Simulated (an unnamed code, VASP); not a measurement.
## Two plane-wave programs on FeCu

Contents of INCAR:

```
SYSTEM = FeCu
PREC = Accurate ; ENCUT = 520
EDIFF = 1E-7 ; ISMEAR = 0
SIGMA = 0.1 ; LREAL = .FALSE.
LASPH = .TRUE. ; NELM = 150
ALGO = Normal ; ISIF = 2
LWAVE = .FALSE. ; LCHARG = .FALSE.
ISPIN = 2 ; MAGMOM = 3.5 0
LORBIT = 11 ; LMAXMIX = 4
GGA = PS ; NBANDS = 20
```

Contents of KPOINTS:

```
regular mesh
0
G
  12 12 7
  0 0 0
```

POSCAR

```
FeCu
1.0
    1.4633997227     -2.0226647424      0.0000000000
    1.4633997227      2.0226647424      0.0000000000
    0.0000000000      0.0000000000      4.2104314146
Fe Cu
1 1
Direct
    0.0000000000      0.0000000000      0.0000000000
    0.5000000000      0.5000000000      0.5000000000
```

Input for the unnamed code:

```yaml
crystal:
  lattice:
    - [1.463399722715728, -2.0226647423972435, 0.0]
    - [1.463399722715728, 2.0226647423972435, 0.0]
    - [0.0, 0.0, 4.210431414614377]
  atoms:
    - { symbol: Fe, position: [0.0, 0.0, 0.0], spin: 3.5 }
    - { symbol: Cu, position: [0.5, 0.5, 0.5] }
basis:
  ecutwfc: 500.0
kpoints:
  mp_grid:
    grid: [12, 12, 7]
hamiltonian:
  xc: pbesol
magnetization:
  spin_polarized: true
scf:
  convergence:
    dr2_threshold: 1.0e-10
  occupations:
    method: gaussian
    width: 0.1
```

Alike in both runs: task single point; functional PBEsol; k mesh 12 × 12 × 7; occupations gaussian, width 0.1 eV; collinear spin.

|  | VASP | unnamed code |
| --- | --- | --- |
| version | VASP 6.6.1 | unnamed code |
| potentials or method | VASP PAW PBE potentials, release 64 (Fe, Cu), cutoff 520 eV | plane waves, PAW |
| valence electrons in the cell | 19 | 35 |

The unnamed code gave:

```
net moment per atom (μB)                                      : 1.35
size of the moment on the site where the two differ most (μB) : 0.08
```

Question: Which values does VASP return?

Answer: net moment per atom (μB): 1.34; size of the moment on the site where the two differ most (μB): 0.06.

VASP's potentials were made for PBE, not for PBEsol. Site moments also hang on the region over which each program counts them. With one functional, cell and mesh, what is left measures potentials, basis and numerics. VASP's potentials hold 19 valence electrons a cell and the unnamed code's 35, so a difference there can come from the potentials and not from the codes.
